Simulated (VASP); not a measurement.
# Ti (P6_3/mmc) in VASP: settings compared

The runs below take Ti through single point, with PBEsol, PBE.

Everything below comes from runs of VASP 6.6.1. Logs are shortened: lines on timing, memory, paths and dates and some standing lists are left out, and cuts for length are marked.

**1. The cell of the first run**

It takes space group P6_3/mmc (No. 194, hexagonal). Conventional cell: a = 2.939 Å, b = 2.939 Å, c = 4.649 Å, α = 90.00°, β = 90.00°, γ = 120.00°. Ti (site symmetry -6m2) has 12 Ti at 2.88 to 2.94 Å within 3.8 Å.

**2. Single point, PBEsol**

INCAR reads:

```
  PREC = Accurate
  ENCUT = 500
  EDIFF = 1E-6
  ISMEAR = 1
  SIGMA = 0.1
  LREAL = F
  LASPH = T
  NELM = 120
  ALGO = Normal
  ISIF = 2
  LWAVE = F
  LCHARG = F
  GGA = PS
  NBANDS = 19
  GGA_COMPAT = F
```

KPOINTS reads:

```
Automatic mesh
0
Gamma
  18 18 10
```

POSCAR reads:

```
Ti
1.0
    2.9390512759      0.0000000000      0.0000000000
   -1.4695256379      2.5452930679      0.0000000000
    0.0000000000      0.0000000000      4.6493578831
Ti
2
Direct
    0.3333333333      0.6666666667      0.2500000000
    0.6666666667      0.3333333333      0.7500000000
```

Potentials or basis: VASP PAW PBE potentials, release 64 (Ti_sv).

The run is started by

```bash
cat potpaw_PBE.64/Ti_sv/POTCAR > POTCAR
mpirun -np 1 vasp_std > vasp.out
```

OUTCAR:

```text
PREC = Accurate
   ENCUT = 500
   EDIFF = 1E-6
   ISMEAR = 1
   LREAL = F
   LASPH = T
   NELM = 120
   ISIF = 2
   GGA = PS

 ion  position               nearest neighbor table
   1  0.333  0.667  0.250-   2 2.88   2 2.88   2 2.88   2 2.88   2 2.88   2 2.88
   2  0.667  0.333  0.750-   1 2.88   1 2.88   1 2.88   1 2.88   1 2.88   1 2.88

  LATTYP: Found a hexagonal cell.
 ALAT       =     2.9390512759
 C/A-ratio  =     1.5819247256

  Lattice vectors:

 A1 = (   2.9390512759,   0.0000000000,   0.0000000000)
 A2 = (  -1.4695256379,   2.5452930679,   0.0000000000)
 A3 = (   0.0000000000,   0.0000000000,   4.6493578831)

Analysis of symmetry for initial positions (statically):
=====================================================================
 Subroutine PRICEL returns:
 Original cell was already a primitive cell.

 Routine SETGRP: Setting up the symmetry group for a
 hexagonal supercell.

 Subroutine GETGRP returns: Found 24 space group operations
 (whereof 12 operations were pure point group operations)
 out of a pool of 24 trial point group operations.

The static configuration has the point symmetry D_3d.
 The point group associated with its full space group is D_6h.

Analysis of symmetry for dynamics (positions and initial velocities):
=====================================================================
 Subroutine PRICEL returns:
 Original cell was already a primitive cell.

 Routine SETGRP: Setting up the symmetry group for a
 hexagonal supercell.

 Subroutine GETGRP returns: Found 24 space group operations
 (whereof 12 operations were pure point group operations)
 out of a pool of 24 trial point group operations.

The dynamic configuration has the point symmetry D_3d.
 The point group associated with its full space group is D_6h.

 Subroutine INISYM returns: Found 24 space group operations
 (whereof 12 operations are pure point group operations),
 and found     1 'primitive' translations

----------------------------------------------------------------------------------------

                                     Primitive cell

  volume of cell :      34.7807

  direct lattice vectors                    reciprocal lattice vectors
     2.939051276  0.000000000  0.000000000     0.340245850  0.196441033  0.000000000
    -1.469525638  2.545293068  0.000000000     0.000000000  0.392882066  0.000000000
     0.000000000  0.000000000  4.649357883     0.000000000  0.000000000  0.215083464

  length of vectors
     2.939051276  2.939051276  4.649357883     0.392882066  0.392882066  0.215083464

  position of ions in fractional coordinates (direct lattice)
     0.333333333  0.666666667  0.250000000
     0.666666667  0.333333333  0.750000000

  ion indices of the primitive-cell ions
   primitive index   ion index
                 1           1
                 2           2

----------------------------------------------------------------------------------------

 KPOINTS: Automatic mesh

Automatic generation of k-mesh.
 Grid dimensions read from file:
 generate k-points for:   18   18   10

 Generating k-lattice:

  Cartesian coordinates                     Fractional coordinates (reciprocal lattice)
     0.018902547  0.010913391  0.000000000     0.055555556  0.000000000  0.000000000
     0.000000000  0.021826781  0.000000000     0.000000000  0.055555556  0.000000000
     0.000000000  0.000000000  0.021508346     0.000000000  0.000000000  0.100000000

  Length of vectors
     0.021826781  0.021826781  0.021508346

  Shift w.r.t. Gamma in fractional coordinates (k-lattice)
     0.000000000  0.000000000  0.000000000

 Subroutine IBZKPT returns following result:
 ===========================================

 Found    222 irreducible k-points:

 Following reciprocal coordinates:
            Coordinates               Weight
  0.000000  0.000000  0.000000      1.000000
  0.055556  0.000000  0.000000      6.000000
  0.111111  0.000000  0.000000      6.000000
  0.166667  0.000000  0.000000      6.000000
  0.222222  0.000000  0.000000      6.000000
  0.277778  0.000000  0.000000      6.000000
[... 16 lines left out ...]
  0.333333  0.111111  0.000000     12.000000
  0.388889  0.111111  0.000000     12.000000
 [... further k-points ...]
   k-points           NKPTS =    222   k-points in BZ     NKDIM =    222   number of bands    NBANDS=     19
   number of dos      NEDOS =    301   number of ions     NIONS =      2
   total plane-waves  NPLWV =  20736
   dimension x,y,z NGX =    24 NGY =   24 NGZ =   36
   dimension x,y,z NGXF=    48 NGYF=   48 NGZF=   72
   ions per type =               2
   NGX,Y,Z   is equivalent  to a cutoff of  13.58, 13.58, 12.87 a.u.
   NGXF,Y,Z  is equivalent  to a cutoff of  27.15, 27.15, 25.74 a.u.
 SYSTEM =  unknown system
   PREC   = accura    normal or accurate (medium, high low for compatibility)
   ISTART =      0    job   : 0-new  1-cont  2-samecut
   ICHARG =      2    charge: 1-file 2-atom 10-const
   ISPIN  =      1    spin polarized calculation?
   LNONCOLLINEAR =      F non collinear calculations
   LSORBIT =      F    spin-orbit coupling
   LASPH  =      T    aspherical Exc in radial PAW
   ENCUT  =  500.0 eV  36.75 Ry    6.06 a.u.   5.36  5.36  8.48*2*pi/ulx,y,z
   NELM   =    120;   NELMIN=  2; NELMDL= -5     # of ELM steps
   EDIFF  = 0.1E-05   stopping-criterion for ELM
   LREAL  =      F    real-space projection
   EDIFFG = 0.1E-04   stopping-criterion for IOM
   NSW    =      0    number of steps for IOM
   IBRION =     -1    ionic relax: 0-MD 1-quasi-New 2-CG
   NFREE  =      0    steps in history (QN), initial steepest desc. (CG)
   ISIF   =      2    stress and relaxation
   ISYM   =      2    0-nonsym 1-usesym 2-fastsym
   POTIM  = 0.5000    time-step for ionic-motion
   TEBEG  =    0.0;   TEEND  =   0.0 temperature during run
   PSTRESS=    0.0 pullay stress
   NELECT =      24.0000    total number of electrons
   NUPDOWN=      -1.0000    fix difference up-down
   EMIN   =  10.00;   EMAX   =-10.00  energy-range for DOS
   EFERMI =   0.00;   METHOD = LEGACY
   ISMEAR =     1;   SIGMA  =   0.10  broadening in eV -4-tet -1-fermi 0-gaus
   EFERMI_NEDOS =   21; number of points for ismear=-14 and -15
   IALGO  =     38    algorithm
   IMIX   =      4    mixing-type and parameters
     AMIX     =   0.40;   BMIX     =  1.00
     AMIX_MAG =   1.60;   BMIX_MAG =  1.00
  volume/ion in A,a.u.               =      17.39       117.36
  Fermi-wavevector in a.u.,A,eV,Ry     =   1.446658  2.733788 28.474544  2.092820
  Thomas-Fermi vector in A             =   2.564702
   LORBIT       =      0    0 simple, 1 ext, 2 COOP (PROOUT), +10 PAW based schemes
   GGA     = PS    functional components
   LHFCALC =     F    Hartree Fock is set to
   AEXX    =    0.0000 exact exchange contribution
   IVDW    =     0    specifies the selected vdW correction
   LEPSILON=     F    determine dielectric tensor
   LRPA    =     F    only Hartree local field effects (RPA)
 non-spin polarized calculation
 Methfessel and Paxton  Order N= 1 SIGMA  =   0.10
  energy-cutoff  :      500.00
  volume of cell :       34.78
 maximum number of plane-waves:       911
 NGX is ok and might be reduce to    24

 number of electron      24.0000002 magnetization

 Free energy of the ion-electron system (eV)
  ---------------------------------------------------
  ext. energy  EPLUGINS =         0.00000000
  ---------------------------------------------------
  free energy    TOTEN  =       -16.65862088 eV

  energy without entropy =      -16.66027866  energy(sigma->0) =      -16.65917347

 E-fermi :   8.2152     XC(G=0): -11.6292

 val. band max:        8.1930715168   @ k =   0.2778   0.2778   0.4000
 cond. band min:       8.2246839579   @ k =   0.0556   0.0000   0.5000
 fundamental gap:      0.0316124411
 Fermi energy:         8.2152019111

 k-point     1 :       0.0000    0.0000    0.0000
  band No.  band energies     occupation
      1     -48.4372      2.00000
      2     -48.2978      2.00000
      3     -25.1317      2.00000
      4     -24.4787      2.00000
      5     -24.4787      2.00000
      6     -24.4141      2.00000
[... 11 lines left out ...]
     18       9.8019     -0.00000
     19      11.3456      0.00000

 k-point     2 :       0.0556    0.0000    0.0000
  band No.  band energies     occupation
      1     -48.4341      2.00000
      2     -48.2966      2.00000
      3     -25.1249      2.00000
      4     -24.4927      2.00000
      5     -24.4834      2.00000
      6     -24.4171      2.00000
[... 11 lines left out ...]
     18       9.7524     -0.00000
     19      11.3726      0.00000

 k-point     3 :       0.1111    0.0000    0.0000
  band No.  band energies     occupation
      1     -48.4252      2.00000
      2     -48.2931      2.00000
      3     -25.1047      2.00000
      4     -24.5333      2.00000
      5     -24.4968      2.00000
      6     -24.4328      2.00000
[... 11 lines left out ...]
     18       9.6821     -0.00000
     19      11.4403      0.00000

 k-point     4 :       0.1667    0.0000    0.0000
  band No.  band energies     occupation
      1     -48.4111      2.00000
      2     -48.2881      2.00000
      3     -25.0724      2.00000
      4     -24.5959      2.00000
      5     -24.5169      2.00000
      6     -24.4960      2.00000
[... 407 lines left out ...]
     18      11.4493      0.00000
     19      11.6478      0.00000

 k-point    23 :       0.3333    0.1111    0.0000
  band No.  band energies     occupation
      1     -48.3311      2.00000
      2     -48.2718      2.00000
      3     -24.8855      2.00000
      4     -24.8637      2.00000
      5     -24.7794      2.00000
      6     -24.6269      2.00000
[... 11 lines left out ...]
     18      11.6690      0.00000
     19      11.9332      0.00000

 k-point    24 :       0.3889    0.1111    0.0000
  band No.  band energies     occupation
      1     -48.3184      2.00000
      2     -48.2727      2.00000
      3     -24.9244      2.00000
      4     -24.8234      2.00000
      5     -24.8051      2.00000
      6     -24.6457      2.00000
[... 11 lines left out ...]
     18      11.6808      0.00000
     19      12.4222      0.00000

 [... further k-points ...]

------------------------ aborting loop because EDIFF is reached ----------------------------------------

  FORCE on cell =-STRESS in cart. coord.  units (eV):
  Direction    XX          YY          ZZ          XY          YZ          ZX
  --------------------------------------------------------------------------------------
  -------------------------------------------------------------------------------------
  Total       -0.9986151     -0.9986151     -1.0213260     -0.0000000      0.0000000      0.0000000
  in kB      -46.0013710    -46.0013710    -47.0475526     -0.0000000      0.0000000      0.0000000
  external PRESSURE =     -46.3500982 kB  Pullay stress =       0.0000000 kB

 VOLUME and BASIS-vectors are now :
 -----------------------------------------------------------------------------
  energy-cutoff  :      500.00
  volume of cell :       34.78
      direct lattice vectors                 reciprocal lattice vectors
     2.939051276  0.000000000  0.000000000     0.340245850  0.196441033  0.000000000
    -1.469525638  2.545293068  0.000000000     0.000000000  0.392882066  0.000000000
     0.000000000  0.000000000  4.649357883     0.000000000  0.000000000  0.215083464

 POSITION                                       TOTAL-FORCE (eV/Angst)
 -----------------------------------------------------------------------------------
     -0.00000      1.69686      1.16234         0.000000     -0.000000      0.000000
      1.46953      0.84843      3.48702        -0.000000      0.000000      0.000000
 -----------------------------------------------------------------------------------
    total drift:                                0.000000     -0.000000      0.000000

  FREE ENERGIE OF THE ION-ELECTRON SYSTEM (eV)
  ---------------------------------------------------
  free  energy   TOTEN  =       -16.6586208772 eV

  energy  without entropy=      -16.6602786611  energy(sigma->0) =      -16.65917347
```

It took 2.5 min on 1 thread of Intel Xeon (Emerald Rapids), shared host; peak memory 0.24 GiB.

What came out:

| Quantity | Value |
| --- | --- |
| Free energy | -16.6586 eV |
| Pressure | -4.6 GPa |
| Band gap on the k mesh | zero (bands 12 and 13 overlap by 1.10 eV) |

Levels at points of the mesh, in eV from the Fermi level:
| k point | band 10 | band 11 | band 12 | band 13 | band 14 | band 15 |
| --- | --- | --- | --- | --- | --- | --- |
| (0.00, 0.00, 0.00) | -2.71 | 0.75 | 0.75 | 0.77 | 0.87 | 1.25 |
| (0.50, 0.00, 0.00) | -2.18 | -1.87 | -0.65 | 0.44 | 0.60 | 1.16 |
| (0.00, 0.00, 0.50) | -4.37 | 0.07 | 0.07 | 0.65 | 0.65 | 0.65 |
| (0.50, 0.00, 0.50) | -2.57 | -0.83 | -0.83 | 1.31 | 1.31 | 1.70 |

Caveat: the cell stands under tension; the PAW data sets were made with another functional, which shifts forces and pressure a little.

**3. Single point, PBE**

This run uses another cell than the first one, of 17.32 Å³/atom.

INCAR reads:

```
SYSTEM = Ti
ALGO = Normal
EDIFF = 1E-6
ENCUT = 500
GGA = PE
GGA_COMPAT = .False.
ISIF = 2
ISMEAR = 0
LASPH = .True.
LCHARG = .True.
LELF = .True.
LREAL = .False.
LVHAR = .True.
LWAVE = .False.
NBANDS = 19
NELM = 120
PREC = Accurate
SIGMA = 0.1
```

KPOINTS reads:

```
k-points
0
Gamma
  6 6 4
  0 0 0
```

POSCAR reads:

```
Ti
1.0
    2.9357319200      0.0000000000      0.0000000000
   -1.4678659600      2.5424184200      0.0000000000
    0.0000000000      0.0000000000      4.6408561500
Ti
2
Direct
    0.3333333300      0.6666666700      0.2500000000
    0.6666666700      0.3333333300      0.7500000000
```

Potentials or basis: VASP PAW PBE potentials, release 64 (Ti_sv).

The run is started by

```bash
cat potpaw_PBE.64/Ti_sv/POTCAR > POTCAR
mpirun -np 1 vasp_std > vasp.out
```

It took 11 s on 1 thread of Intel Xeon 8481C, shared host; peak memory 0.15 GiB.

Results (log left out):

| Property | Result |
| --- | --- |
| Free energy | -15.6620 eV |
| Pressure | 0.2 GPa |
| Band gap on the k mesh | zero (bands 12 and 13 overlap by 0.99 eV) |

Stress tensor (GPa, compression positive):
```
-0.18  0.00  0.00
 0.00 -0.18  0.00
 0.00  0.00  0.86
```

Levels at points of the mesh, in eV from the Fermi level:
```csv
k point,band 10,band 11,band 12,band 13,band 14,band 15
"(0.00, 0.00, 0.00)",-2.76,0.71,0.71,0.72,0.84,1.21
"(0.50, 0.00, 0.00)",-2.23,-1.91,-0.70,0.41,0.57,1.12
"(0.00, 0.00, 0.50)",-4.42,0.03,0.03,0.61,0.61,0.61
"(0.50, 0.00, 0.50)",-2.62,-0.88,-0.88,1.26,1.26,1.67
```

Caveat: the k points lie up to 0.41 Å⁻¹ apart, too coarse for converged energies and pressures of a metal.

The gap in the log of VASP goes by the Fermi energy; the results here count the filled bands.